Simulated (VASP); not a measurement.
# Al33N32 (a cell with a defect) in VASP: single point with PBEsol

Aim: the single point of Al33N32 (a cell with a defect) with PBEsol.

All numbers are computed with VASP 6.6.1; they aren't measurements. Logs are shortened: lines on timing, memory, paths and dates and some standing lists are left out, and cuts for length are marked.

### 1 The cell of the first run

The cell holds a defect, 65 atoms: a = 8.755 Å, b = 8.755 Å, c = 8.755 Å, α = 90.00°, β = 90.00°, γ = 90.00°.

### 2 Single point, PBEsol, collinear spin

INCAR reads:

```
ALGO = Normal ; EDIFF = 1E-7
ENCUT = 520 ; GGA = PS
ISIF = 2 ; ISMEAR = -1
ISPIN = 2 ; ISYM = 0
LASPH = True ; LCHARG = True
LELF = True ; LORBIT = 11
LREAL = Auto ; LVHAR = True
LWAVE = False ; MAGMOM = 0 0 0 0 0 0 0 0.091 0 0.091 0 0 0 0 0 0 0 0 0.091 0 0 0 0 0 0 0 0 0 0.091 0 0 0 0.091 0 0 0 0 0 0 0 0 0.091 0.091 0 0 0 0 0 0 0.091 0 0.091 0 0 0 0 0 0.091 0 0 0 0.091 0 0 0
NBANDS = 172 ; NELM = 150
PREC = Accurate ; SIGMA = 0.05
```

KPOINTS reads:

```
Automatic mesh
0
Gamma
  1 1 1
  0.25 0.25 0.25
```

POSCAR reads:

```
Al33N32
1.0
    8.7554440000      0.0000000000      0.0000000000
    0.0000000000      8.7554440000      0.0000000000
    0.0000000000      0.0000000000      8.7554440000
Al N
33 32
Direct
    0.9985100000      0.9992080000      0.9986180000
    0.9936600000      0.9943230000      0.4983120000
    0.9945630000      0.4991710000      0.9952310000
    0.0011700000      0.4994610000      0.5007590000
    0.4984390000      0.9951140000      0.9951150000
    0.4986470000      0.0019070000      0.5005520000
    0.5004750000      0.5010850000      0.0018790000
    0.5209500000      0.5216100000      0.5266880000
    0.2491970000      0.2499620000      0.0015280000
    0.2284350000      0.2298570000      0.5257630000
    0.2514660000      0.7555210000      0.9948790000
    0.2509260000      0.7493900000      0.5003820000
    0.7547700000      0.2521120000      0.9949300000
    0.7486300000      0.2515370000      0.5005020000
    0.7513110000      0.7519950000      0.9983590000
    0.7561470000      0.7568230000      0.4977800000
    0.2509930000      0.0016930000      0.2485460000
    0.2516470000      0.9951150000      0.7540240000
    0.2294180000      0.5211720000      0.2224390000
    0.2493120000      0.5008590000      0.7471760000
    0.7562030000      0.9939340000      0.2512020000
    0.7513440000      0.9990770000      0.7504150000
    0.7486830000      0.4994200000      0.2483270000
    0.7551460000      0.4989350000      0.7539560000
    0.0009700000      0.2515610000      0.2483790000
    0.9945260000      0.2522840000      0.7539320000
    0.9933120000      0.7568680000      0.2511860000
    0.9983520000      0.7520430000      0.7504430000
    0.5209870000      0.2305610000      0.2220600000
    0.5002060000      0.2500820000      0.7471670000
    0.4986400000      0.7494270000      0.2484860000
    0.4981870000      0.7559040000      0.7540220000
    0.3754550000      0.3757460000      0.3750310000
    0.1241420000      0.1247300000      0.1250200000
    0.1107390000      0.1112380000      0.6372030000
    0.1104880000      0.6400620000      0.1126810000
    0.1240720000      0.6268280000      0.6243180000
    0.6393430000      0.1108850000      0.1126050000
    0.6259850000      0.1246800000      0.6243130000
    0.6260590000      0.6268930000      0.1248700000
    0.6395810000      0.6403730000      0.6369950000
    0.3751460000      0.3758670000      0.1383350000
    0.3750010000      0.3756940000      0.6108680000
    0.3750170000      0.8759090000      0.1260740000
    0.3751560000      0.8755950000      0.6231070000
    0.8752320000      0.3757050000      0.1260560000
    0.8748590000      0.3758200000      0.6231160000
    0.8751190000      0.8757630000      0.1227090000
    0.8749830000      0.8756810000      0.6265360000
    0.3751660000      0.1419740000      0.3745980000
    0.3752530000      0.1278800000      0.8750120000
    0.3751850000      0.6096520000      0.3748850000
    0.3751920000      0.6232680000      0.8743980000
    0.8752400000      0.1283910000      0.3747760000
    0.8749920000      0.1249080000      0.8747090000
    0.8750350000      0.6227960000      0.3747870000
    0.8750580000      0.6265540000      0.8745800000
    0.1410760000      0.3758580000      0.3746050000
    0.1271070000      0.3759380000      0.8750130000
    0.1276470000      0.8759380000      0.3747660000
    0.1241420000      0.8756650000      0.8747370000
    0.6090820000      0.3758980000      0.3749020000
    0.6226620000      0.3758760000      0.8743630000
    0.6221800000      0.8757150000      0.3748170000
    0.6259640000      0.8757210000      0.8745390000
```

Potentials or basis: VASP PAW PBE potentials, release 64 (Al, N).

Started as:

```sh
> cat potpaw_PBE.64/Al/POTCAR potpaw_PBE.64/N/POTCAR > POTCAR
> mpirun -np 1 vasp_std > vasp.out
```

OUTCAR:

```text
EDIFF = 1E-7
   ENCUT = 520
   GGA = PS
   ISIF = 2
   ISMEAR = -1
   ISPIN = 2
   ISYM = 0
   LASPH = True
   LORBIT = 11
   LREAL = Auto
   NELM = 150
   PREC = Accurate

 ion  position               nearest neighbor table
   1  0.999  0.999  0.999-  48 1.88  61 1.89  55 1.89  34 1.91  15 3.06  21 3.06  27 3.06  28 3.07
                            22 3.07  13 3.08  11 3.08  18 3.08  26 3.08   9 3.10  25 3.11  17 3.11
   2  0.994  0.994  0.498-  49 1.85  35 1.89  60 1.90  54 1.90  10 2.92  16 2.94  21 3.00  27 3.00
                            28 3.06  22 3.06  12 3.11  14 3.11  17 3.14  25 3.14  26 3.18  18 3.18
   3  0.995  0.499  0.995-  57 1.86  46 1.89  36 1.90  59 1.90  19 2.87  24 2.98  13 3.01  26 3.02
                            15 3.07  28 3.08  23 3.09  25 3.10  20 3.11   9 3.12  11 3.18  27 3.18
   4  0.001  0.499  0.501-  47 1.88  37 1.89  56 1.90  58 1.97  20 3.06  24 3.09  12 3.09  10 3.10
                            25 3.10  26 3.10  14 3.10  28 3.11  16 3.11  23 3.13  27 3.14  19 3.16
   5  0.498  0.995  0.995-  65 1.86  44 1.89  38 1.90  51 1.90  29 2.87  32 2.97  11 3.01  18 3.02
                            15 3.07  22 3.08  31 3.09  17 3.10  30 3.11   9 3.12  13 3.18  21 3.18
   6  0.499  0.002  0.501-  45 1.88  39 1.89  64 1.90  50 1.97  30 3.06  32 3.09  14 3.09  17 3.09
                            12 3.10  18 3.10  10 3.10  22 3.11  16 3.11  31 3.12  21 3.14  29 3.16
   7  0.500  0.501  0.002-  40 1.89  63 1.90  53 1.90  42 1.96  29 3.06  23 3.06  31 3.06  19 3.06
                            15 3.11   9 3.11  24 3.11  32 3.11  13 3.12  11 3.12  30 3.13  20 3.13
   8  0.521  0.522  0.527-  41 1.76  43 1.95  62 2.00  52 2.00  33 2.24  24 2.86  32 2.87  16 2.92
                            30 3.07  20 3.07  14 3.10  12 3.10  31 3.15  23 3.15
   9  0.249  0.250  0.002-  34 1.89  59 1.89  51 1.89  42 1.97  25 3.07  17 3.07  19 3.07  29 3.07
[... 67 lines left out ...]
  52  0.375  0.610  0.375-  12 1.97  31 1.97   8 2.00  19 2.00  33 2.05
  53  0.375  0.623  0.874-   7 1.90  20 1.90  32 1.90  11 1.90
  54  0.875  0.128  0.375-  25 1.90  14 1.90   2 1.90  21 1.91
  55  0.875  0.125  0.875-  13 1.86  26 1.86   1 1.89  22 1.89
  56  0.875  0.623  0.375-   4 1.90  23 1.90  16 1.90  27 1.90
  57  0.875  0.627  0.875-   3 1.86  24 1.86  28 1.89  15 1.89
  58  0.141  0.376  0.375-   4 1.97  25 1.98  10 1.99  19 2.00  33 2.05
  59  0.127  0.376  0.875-   9 1.89  20 1.90   3 1.90  26 1.91
  60  0.128  0.876  0.375-  17 1.90  12 1.90   2 1.90  27 1.91
  61  0.124  0.876  0.875-  11 1.86  18 1.86   1 1.89  28 1.89
  62  0.609  0.376  0.375-  14 1.97  23 1.97   8 2.00  29 2.00  33 2.05
  63  0.623  0.376  0.874-   7 1.90  30 1.90  24 1.90  13 1.90
  64  0.622  0.876  0.375-   6 1.90  31 1.90  16 1.90  21 1.90
  65  0.626  0.876  0.875-   5 1.86  32 1.86  22 1.88  15 1.88

IMPORTANT INFORMATION: All symmetrisations will be switched off!
NOSYMM: (Re-)initialisation of all symmetry stuff for point group C_1.

----------------------------------------------------------------------------------------

                                     Primitive cell

  volume of cell :     671.1731

  direct lattice vectors                    reciprocal lattice vectors
     8.755444000  0.000000000  0.000000000     0.114214653  0.000000000  0.000000000
[... 249 lines left out ...]
  band No.  band energies     occupation
      1      -9.2144      1.00000
      2      -8.4795      1.00000
      3      -8.2547      1.00000
      4      -8.2013      1.00000
      5      -7.8804      1.00000
      6      -7.7401      1.00000
[... 565 lines left out ...]
    140      11.6003      0.00000
    141      11.8069      0.00000
 Fermi energy:         9.8085207642

 spin component 2

 k-point     1 :       0.2500    0.2500    0.2500
  band No.  band energies     occupation
      1      -9.1965      1.00000
      2      -8.4666      1.00000
      3      -8.2368      1.00000
      4      -8.1861      1.00000
      5      -7.8689      1.00000
      6      -7.7303      1.00000
[... 565 lines left out ...]
    140      11.6646      0.00000
    141      11.8261      0.00000
 [bands above 141 left out]

------------------------ aborting loop because EDIFF is reached ----------------------------------------

  FORCE on cell =-STRESS in cart. coord.  units (eV):
  Direction    XX          YY          ZZ          XY          YZ          ZX
  --------------------------------------------------------------------------------------
  -------------------------------------------------------------------------------------
  Total       11.8942978     11.8482808     11.3994341     -0.4255689     -0.4207090     -0.4632708
  in kB       28.3932343     28.2833858     27.2119304     -1.0158882     -1.0042871     -1.1058876
  external PRESSURE =      27.9628501 kB  Pullay stress =       0.0000000 kB

 VOLUME and BASIS-vectors are now :
 -----------------------------------------------------------------------------
  energy-cutoff  :      520.00
  volume of cell :      671.17
      direct lattice vectors                 reciprocal lattice vectors
     8.755444000  0.000000000  0.000000000     0.114214653  0.000000000  0.000000000
     0.000000000  8.755444000  0.000000000     0.000000000  0.114214653  0.000000000
     0.000000000  0.000000000  8.755444000     0.000000000  0.000000000  0.114214653

 POSITION                                       TOTAL-FORCE (eV/Angst)
 -----------------------------------------------------------------------------------
      8.74240      8.74851      8.74334         0.044228      0.039730      0.006973
      8.69993      8.70574      4.36294         0.050315      0.046232     -0.017022
      8.70784      4.37046      8.71369         0.042941      0.040418      0.006933
      0.01024      4.37300      4.38437         0.049750      0.058582     -0.034110
      4.36405      8.71266      8.71267         0.045083      0.040843      0.005592
      4.36588      0.01670      4.38256         0.067843      0.045475     -0.026528
[... 57 lines left out ...]
      5.44746      7.66727      3.28169        -0.015894     -0.026567     -0.036171
      5.48059      7.66733      7.65698        -0.024382     -0.024060     -0.013346
 -----------------------------------------------------------------------------------
    total drift:                               -0.007430      0.001346     -0.012119

  FREE ENERGIE OF THE ION-ELECTRON SYSTEM (eV)
  ---------------------------------------------------
  free  energy   TOTEN  =      -493.4884237840 eV

  energy  without entropy=     -493.4176971102  energy(sigma->0) =     -493.45306045

 total charge

# of ion       s       p       d       tot
------------------------------------------
    1        0.367   0.450   0.000   0.817
    2        0.368   0.455   0.000   0.824
    3        0.368   0.454   0.000   0.822
    4        0.363   0.436   0.000   0.799
    5        0.368   0.454   0.000   0.822
    6        0.363   0.436   0.000   0.799
[... 57 lines left out ...]
   64        1.220   2.603   0.000   3.823
   65        1.222   2.642   0.000   3.864
--------------------------------------------------
tot         51.262  98.388   0.000 149.651

 magnetization (x)

# of ion       s       p       d       tot
------------------------------------------
    1        0.000   0.001   0.000   0.002
    2        0.000   0.001   0.000   0.001
    3        0.000   0.003   0.000   0.003
    4        0.000   0.003   0.000   0.003
    5        0.000   0.003   0.000   0.003
    6        0.000   0.003   0.000   0.003
[... 57 lines left out ...]
   64        0.001   0.000   0.000   0.001
   65        0.001   0.000   0.000   0.001
--------------------------------------------------
tot          0.053   0.091   0.000   0.144
```

Wall time 54 min (1 thread of Oxide Virtual Turin-like, shared host); peak memory 1.3 GiB.

Results:

| Property | Result |
| --- | --- |
| Free energy | -493.4884 eV |
| Pressure | 2.8 GPa |
| Largest force | 0.114 eV/Å |
| Band gap on the k mesh | 0.21 eV |
| Net moment | 1.05 μB per cell |
| Valence electrons inside the program's atomic spheres | Al 0.82, 0.80, 0.85, 0.84 (each value once); N 3.84, 3.88, 3.80, 3.83, 3.87, 3.78, 3.82, 3.86 (each value once) |

Forces on the atoms (eV/Å):
```
Al   0.044  0.040  0.007
Al   0.050  0.046 -0.017
Al   0.043  0.040  0.007
Al   0.050  0.059 -0.034
Al   0.045  0.041  0.006
Al   0.068  0.045 -0.027
Al   0.047  0.045 -0.019
Al   0.027  0.023 -0.033
Al   0.007  0.010  0.044
Al   0.035  0.021 -0.040
Al  -0.008  0.019  0.046
Al  -0.008 -0.009  0.008
Al   0.022 -0.005  0.040
Al  -0.013  0.003  0.005
Al   0.007  0.010  0.032
Al  -0.008 -0.003  0.043
Al  -0.019  0.068  0.036
Al  -0.015  0.057  0.039
Al  -0.015  0.004  0.102
Al  -0.010  0.054  0.028
Al  -0.028  0.094  0.037
Al  -0.011  0.055  0.027
Al  -0.016  0.058  0.048
Al  -0.016  0.074  0.016
Al   0.073 -0.008  0.040
Al   0.054 -0.009  0.043
Al   0.099 -0.023  0.036
Al   0.061 -0.006  0.027
Al  -0.001 -0.026  0.111
Al   0.058 -0.008  0.027
Al   0.066 -0.012  0.045
Al   0.080 -0.013  0.015
Al  -0.030 -0.016 -0.010
N   -0.017 -0.017 -0.036
N   -0.025 -0.016  0.008
N   -0.003  0.017 -0.068
N   -0.012 -0.031  0.007
N    0.019  0.004 -0.071
N   -0.028 -0.012  0.006
N   -0.023 -0.027 -0.015
N   -0.010 -0.010  0.030
N   -0.032 -0.034 -0.030
N   -0.027 -0.025 -0.013
N   -0.035 -0.067 -0.019
N   -0.048 -0.002 -0.020
N   -0.069 -0.035 -0.019
N    0.000 -0.048 -0.018
N   -0.038 -0.037 -0.024
N   -0.023 -0.024 -0.027
N   -0.026 -0.020 -0.022
N   -0.039 -0.014 -0.064
N   -0.015 -0.003 -0.031
N   -0.044 -0.013  0.007
N   -0.043 -0.018 -0.023
N   -0.023 -0.025 -0.029
N   -0.027 -0.011 -0.035
N   -0.025 -0.021 -0.013
N   -0.023 -0.026 -0.019
N   -0.010 -0.039 -0.066
N   -0.013 -0.042 -0.024
N   -0.021 -0.023 -0.030
N    0.000 -0.014 -0.033
N   -0.016 -0.044  0.010
N   -0.016 -0.027 -0.036
N   -0.024 -0.024 -0.013
```

Stress tensor (GPa, compression positive):
```
 2.84 -0.10 -0.11
-0.10  2.83 -0.10
-0.11 -0.10  2.72
```

Caveat: the PAW data sets were made with another functional, which shifts forces and pressure a little.
